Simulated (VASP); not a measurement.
Input of a VASP 6.6.1 run:

Contents of INCAR:

```
PREC = Accurate
ENCUT = 520
EDIFF = 1E-6
ISMEAR = 0
SIGMA = 0.1
LREAL = False
LASPH = True
NELM = 80
ALGO = Normal
ISIF = 2
LWAVE = False
LCHARG = False
LDIPOL = True
IDIPOL = 3
DIPOL = 0.5 0.5 0.500
GGA = PS
NBANDS = 90
KPAR = 4
```

KPOINTS

```
Automatic mesh
0
Gamma
  11 5 1
```

POSCAR

```
Ta
1.0
    3.2804826227      0.0000000000      0.0000000000
    0.0000000000      7.3353821434      0.0000000000
    0.0000000000      0.0000000000     24.5359967864
Ta
14
Direct
    0.5000000000      0.6989284571      0.3168133389
    0.0000000000      0.4078029272      0.3368559494
    0.5000000000      0.1106427468      0.3655820282
    0.0000000000      0.8034745429      0.3963881380
    0.5000000000      0.5007844399      0.4247857776
    0.0000000000      0.2025965825      0.4546854494
    0.5000000000      0.9030006966      0.4845853779
    0.0000000000      0.5969996938      0.5154147862
    0.5000000000      0.2974031306      0.5453144245
    0.0000000000     -0.0007840836      0.5752139574
    0.5000000000      0.6965235257      0.6036115533
    0.0000000000      0.3893570672      0.6344177117
    0.5000000000      0.0921982159      0.6631444325
    0.0000000000      0.8010720574      0.6831870750
```

Potentials or basis: VASP PAW PBE potentials, release 64 (Ta_pv).

Command:

```bash
$ cat potpaw_PBE.64/Ta_pv/POTCAR > POTCAR
$ mpirun -np 4 vasp_std > vasp.out
```

**Question.** Estimate the band gap on the k mesh.

**Answer.** Zero (bands 77 and 78 overlap by 0.77 eV).

**Question.** What does it give for the largest force?

**Answer.** 0.011 eV/Å.

Forces in eV/Å, atoms in the order of the input:
```
Ta   0.000  0.006 -0.008
Ta   0.000  0.001 -0.008
Ta   0.000 -0.001 -0.011
Ta   0.000  0.000 -0.006
Ta   0.000  0.000 -0.009
Ta   0.000 -0.006 -0.002
Ta   0.000 -0.001  0.000
Ta   0.000  0.001  0.000
Ta   0.000  0.006  0.002
Ta   0.000  0.000  0.009
Ta   0.000  0.000  0.006
Ta   0.000  0.001  0.011
Ta   0.000 -0.001  0.008
Ta   0.000 -0.006  0.008
```

Caveat: the PAW data sets were made with another functional, which shifts forces and pressure a little; spin-orbit coupling is left out, which moves the levels of the heavy elements.

Cost: the PBEsol single point behind this (14 atoms in its input) took 14 min (wall time) on 4 MPI ranks of Intel Xeon Platinum 8175M (Skylake/Cascade Lake). The host was shared with other jobs.
